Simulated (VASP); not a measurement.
# CrTe2 in VASP: notebook, part 2 of 2

VASP 6.6.1. Earlier steps stand in the parts before.

## Step 4: Single point, PBEsol

File INCAR:

```
SYSTEM = CrTe2
  ALGO = Normal
  DIPOL = 0.5 0.5 0.295
  EDIFF = 1E-6
  ENCUT = 400
  GGA = PS
  GGA_COMPAT = .FALSE.
  IDIPOL = 3
  ISIF = 2
  ISMEAR = -1
  LASPH = .TRUE.
  LCHARG = .FALSE.
  LDIPOL = .TRUE.
  LREAL = .FALSE.
  LWAVE = .FALSE.
  NBANDS = 19
  NELM = 120
  NELMDL = -8
  PREC = Accurate
  SIGMA = 0.02
```

File KPOINTS:

```
Automatic mesh
0
Gamma
  6 6 1
  0 0 0.5
```

File POSCAR:

```
CrTe2
1.0
    3.4951270166      0.0000000000      0.0000000000
   -1.7475635083      3.0268687859      0.0000000000
    0.0000000000      0.0000000000     30.5428866232
Cr Te
1 2
Direct
    0.0000000000      0.0000000000      0.2946676295
    0.3333333333      0.6666666667      0.3498892729
    0.6666666667      0.3333333333      0.2394459862
```

Potentials or basis: VASP PAW PBE potentials, release 64 (Cr_pv, Te).

Run with:

```
cat potpaw_PBE.64/Cr_pv/POTCAR potpaw_PBE.64/Te/POTCAR > POTCAR
mpirun -np 1 vasp_std > vasp.out
```

OUTCAR:

```text
SYSTEM = CrTe2
   EDIFF = 1E-6
   ENCUT = 400
   GGA = PS
   ISIF = 2
   ISMEAR = -1
   LASPH = .TRUE.
   LREAL = .FALSE.
   NELM = 120
   NELMDL = -8
   PREC = Accurate

 ion  position               nearest neighbor table
   1  0.000  0.000  0.295-   3 2.63   3 2.63   3 2.63   2 2.63   2 2.63   2 2.63
   2  0.333  0.667  0.350-   1 2.63   1 2.63   1 2.63
   3  0.667  0.333  0.239-   1 2.63   1 2.63   1 2.63

  LATTYP: Found a hexagonal cell.
 ALAT       =     3.4951270166
 C/A-ratio  =     8.7387057690

  Lattice vectors:

 A1 = (   3.4951270166,   0.0000000000,   0.0000000000)
 A2 = (  -1.7475635083,   3.0268687859,   0.0000000000)
 A3 = (   0.0000000000,   0.0000000000,  30.5428866232)

Analysis of symmetry for initial positions (statically):
=====================================================================
 Subroutine PRICEL returns:
 Original cell was already a primitive cell.

 Routine SETGRP: Setting up the symmetry group for a
 hexagonal supercell.

 Subroutine GETGRP returns: Found 12 space group operations
 (whereof  6 operations were pure point group operations)
 out of a pool of 24 trial point group operations.

The static configuration has the point symmetry C_3v.
 The point group associated with its full space group is D_3d.

Analysis of symmetry for dynamics (positions and initial velocities):
=====================================================================
 Subroutine PRICEL returns:
 Original cell was already a primitive cell.

 Routine SETGRP: Setting up the symmetry group for a
 hexagonal supercell.

 Subroutine GETGRP returns: Found 12 space group operations
 (whereof  6 operations were pure point group operations)
 out of a pool of 24 trial point group operations.

The dynamic configuration has the point symmetry C_3v.
 The point group associated with its full space group is D_3d.

 Subroutine INISYM returns: Found 12 space group operations
 (whereof  6 operations are pure point group operations),
 and found     1 'primitive' translations
[... 103 lines left out ...]
   LORBIT       =      0    0 simple, 1 ext, 2 COOP (PROOUT), +10 PAW based schemes
   GGA     = PS    functional components
   LHFCALC =     F    Hartree Fock is set to
   AEXX    =    0.0000 exact exchange contribution
   IVDW    =     0    specifies the selected vdW correction
   LEPSILON=     F    determine dielectric tensor
   LRPA    =     F    only Hartree local field effects (RPA)
 non-spin polarized calculation
  energy-cutoff  :      400.00
  volume of cell :      323.12
 maximum number of plane-waves:      5890
 NGX is ok and might be reduce to    24
   NGX = 11   NGY = 11   NGZ = 99

 dipolmoment           0.000000      0.000000     -0.000046 electrons x Angstroem

 number of electron      23.9999996 magnetization

 dipolmoment           0.000000      0.000000      0.000004 electrons x Angstroem

 Free energy of the ion-electron system (eV)
  ---------------------------------------------------
  ext. energy  EPLUGINS =         0.00000000
  ---------------------------------------------------
  free energy    TOTEN  =       -17.19733424 eV

  energy without entropy =      -17.19306880  energy(sigma->0) =      -17.19520152

 E-fermi :  -1.7264     XC(G=0):  -2.7529

 val. band max:       -2.0211691576   @ k =   0.3333   0.1667   0.5000
 cond. band min:      -1.7222473332   @ k =   0.5000   0.0000   0.5000
 fundamental gap:      0.2989218244
 Fermi energy:        -1.7263968857

 k-point     1 :       0.0000    0.0000    0.5000
  band No.  band energies     occupation
      1     -44.8863      2.00000
      2     -44.8863      2.00000
      3     -44.7945      2.00000
      4     -15.0792      2.00000
      5     -14.1003      2.00000
      6      -7.0755      2.00000
[... 131 lines left out ...]
      6      -6.6838      2.00000
[... 11 lines left out ...]
     18       4.1741      0.00000
     19       4.1741      0.00000

------------------------ aborting loop because EDIFF is reached ----------------------------------------

 vacuum level on the upper side and lower side of the slab       (xc-potential included)        -0.252        -0.251

  FORCE on cell =-STRESS in cart. coord.  units (eV):
  Direction    XX          YY          ZZ          XY          YZ          ZX
  --------------------------------------------------------------------------------------
  -------------------------------------------------------------------------------------
  Total       -1.5832285     -1.5832285     -0.6808831      0.0000000      0.0000000      0.0000000
  in kB       -7.8503233     -7.8503233     -3.3761094      0.0000000      0.0000000      0.0000000
  external PRESSURE =      -6.3589187 kB  Pullay stress =       0.0000000 kB

 VOLUME and BASIS-vectors are now :
 -----------------------------------------------------------------------------
  energy-cutoff  :      400.00
  volume of cell :      323.12
      direct lattice vectors                 reciprocal lattice vectors
     3.495127017  0.000000000  0.000000000     0.286112635  0.165187207  0.000000000
    -1.747563508  3.026868786  0.000000000     0.000000000  0.330374414  0.000000000
     0.000000000  0.000000000 30.542886623     0.000000000  0.000000000  0.032740848

 POSITION                                       TOTAL-FORCE (eV/Angst)
 -----------------------------------------------------------------------------------
      0.00000      0.00000      9.00000         0.000000     -0.000000      0.000000
     -0.00000      2.01791     10.68663         0.000000     -0.000000     -0.166607
      1.74756      1.00896      7.31337        -0.000000      0.000000      0.166607
 -----------------------------------------------------------------------------------
    total drift:                                0.000000      0.000000     -0.000058

  FREE ENERGIE OF THE ION-ELECTRON SYSTEM (eV)
  ---------------------------------------------------
  free  energy   TOTEN  =       -17.1973342444 eV

  energy  without entropy=      -17.1930688014  energy(sigma->0) =      -17.19520152

 vacuum level on the upper side and lower side of the slab         2.720         2.720
```

OSZICAR:

```text
N       E                     dE             d eps       ncg     rms          rms(c)
DAV:   1     0.116779371114E+03    0.11678E+03   -0.95490E+03   346   0.751E+02
DAV:   2    -0.108570394702E+02   -0.12764E+03   -0.12535E+03   357   0.200E+02
DAV:   3    -0.189749675770E+02   -0.81179E+01   -0.80706E+01   363   0.475E+01
[... 14 lines left out ...]
DAV:  18    -0.171970585460E+02   -0.16127E-03   -0.31519E-05   277   0.250E-02    0.216E-02
DAV:  19    -0.171971932385E+02   -0.13469E-03   -0.35358E-05   315   0.261E-02    0.100E-02
DAV:  20    -0.171972715421E+02   -0.78304E-04   -0.18691E-05   289   0.234E-02    0.140E-02
DAV:  21    -0.171973341163E+02   -0.62574E-04   -0.58048E-06   276   0.909E-03    0.507E-03
DAV:  22    -0.171973342444E+02   -0.12813E-06   -0.21944E-07   205   0.279E-03
   1 F= -.17197334E+02 E0= -.17195202E+02  d E =-.426544E-02
```

stdout:

```text
POSCAR found type information on POSCAR CrTe
 POSCAR found :  2 types and       3 ions
 scaLAPACK will be used
 -----------------------------------------------------------------------------
|                                                                             |
|                                                                             |
|     You enforced a specific xc type in the INCAR file but a different       |
|     I HOPE YOU KNOW WHAT YOU ARE DOING!                                     |
|                                                                             |
 -----------------------------------------------------------------------------

 LDA part: xc-table for (Slater+PW92), standard interpolation
 POSCAR, INCAR and KPOINTS ok, starting setup
 FFT: planning ... GRIDC
 FFT: planning ... GRID_SOFT
 FFT: planning ... GRID
 WAVECAR not read
 entering main loop
```

It took 55 s on 1 thread of Intel Xeon 8481C, shared host; peak memory 0.32 GiB.

Results:

```
Free energy            : -17.1973 eV
Largest force          : 0.167 eV/Å
Band gap on the k mesh : zero (bands 12 and 13 overlap by 0.01 eV)
```

Forces in eV/Å, atoms in the order of the input:
```
Cr   0.000  0.000  0.000
Te   0.000  0.000 -0.167
Te   0.000  0.000  0.167
```

Levels at points of the mesh, in eV from the Fermi level:
| k point | band 8 | band 9 | band 10 | band 11 | band 12 | band 13 | band 14 | band 15 | band 16 | band 17 |
| --- | --- | --- | --- | --- | --- | --- | --- | --- | --- | --- |
| (0.00, 0.00, 0.50) | -2.06 | -2.06 | -0.68 | -0.67 | -0.67 | 1.66 | 1.66 | 3.31 | 3.31 | 3.70 |
| (0.50, 0.00, 0.50) | -3.04 | -2.37 | -2.36 | -1.17 | -0.78 | 0.00 | 0.37 | 2.02 | 2.46 | 4.14 |

Caveat: the PAW data sets were made with another functional, which shifts forces and pressure a little; spin-orbit coupling is left out, which moves the levels of the heavy elements; the run has no spin polarisation. Spin polarisation is off, so any magnetic state and its effect on volume and gap are missing.

## Step 5: Single point, PBEsol

File INCAR:

```
PREC = Accurate
ENCUT = 400
EDIFF = 1E-6
ISMEAR = -1
SIGMA = 0.02
LREAL = False
LASPH = True
NELM = 120
ALGO = Normal
ISIF = 2
LWAVE = False
LCHARG = True
LDIPOL = True
IDIPOL = 3
DIPOL = 0.5 0.5 0.295
GGA = PS
LELF = True
LVHAR = True
LVACPOTAV = True
NBANDS = 19
GGA_COMPAT = False
NELMDL = -8
```

File KPOINTS:

```
Automatic mesh
0
Gamma
  6 6 1
```

POSCAR is that of step 4.

Run with:

```
cat potpaw_PBE.64/Cr_pv/POTCAR potpaw_PBE.64/Te/POTCAR > POTCAR
mpirun -np 1 vasp_std > vasp.out
```

It took 1.8 min on 1 thread of AMD EPYC (Zen 3), shared host; peak memory 0.29 GiB.

Results (log left out):

```
Free energy            : -17.1975 eV
Largest force          : 0.167 eV/Å
Band gap on the k mesh : zero (bands 12 and 13 overlap by 0.01 eV)
```

Forces in eV/Å, atoms in the order of the input:
```
Cr   0.000  0.000  0.000
Te   0.000  0.000 -0.167
Te   0.000  0.000  0.167
```

Levels at points of the mesh, in eV from the Fermi level:
| k point | band 10 | band 11 | band 12 | band 13 | band 14 | band 15 |
| --- | --- | --- | --- | --- | --- | --- |
| (0.00, 0.00, 0.00) | -0.68 | -0.67 | -0.67 | 1.66 | 1.66 | 3.31 |
| (0.50, 0.00, 0.00) | -2.36 | -1.17 | -0.78 | 0.00 | 0.37 | 2.02 |

Caveat: the PAW data sets were made with another functional, which shifts forces and pressure a little; spin-orbit coupling is left out, which moves the levels of the heavy elements; the run has no spin polarisation.

## Step 6: Overview

```tsv
k mesh	smearing	gap on the mesh (eV)	largest force (eV/Å)
6 × 6 × 1	gaussian 0.5 eV	0.03	0.12
6 × 6 × 1	methfessel-paxton 0.05 eV	none	0.17
6 × 6 × 1, shifted	fermi-dirac 0.02 eV	none	0.17
6 × 6 × 1	fermi-dirac 0.02 eV	none	0.17
```

Alike in all rows: task single point; level PBEsol; potentials or basis VASP PAW PBE potentials, release 64 (Cr_pv, Te); no spin polarisation; cell as given; cutoff (eV) 400.

Caveats: the PAW data sets were made with another functional, which shifts forces and pressure a little; spin-orbit coupling is left out, which moves the levels of the heavy elements; the run has no spin polarisation (at least some runs); the smearing spreads over this small gap (at least some runs); so wide a smearing shifts energies and pressures (at least some runs).

Total energies depend on the potentials used, so only differences within one code and one set of settings carry meaning.

The gap in the log of VASP goes by the Fermi energy; the results here count the filled bands.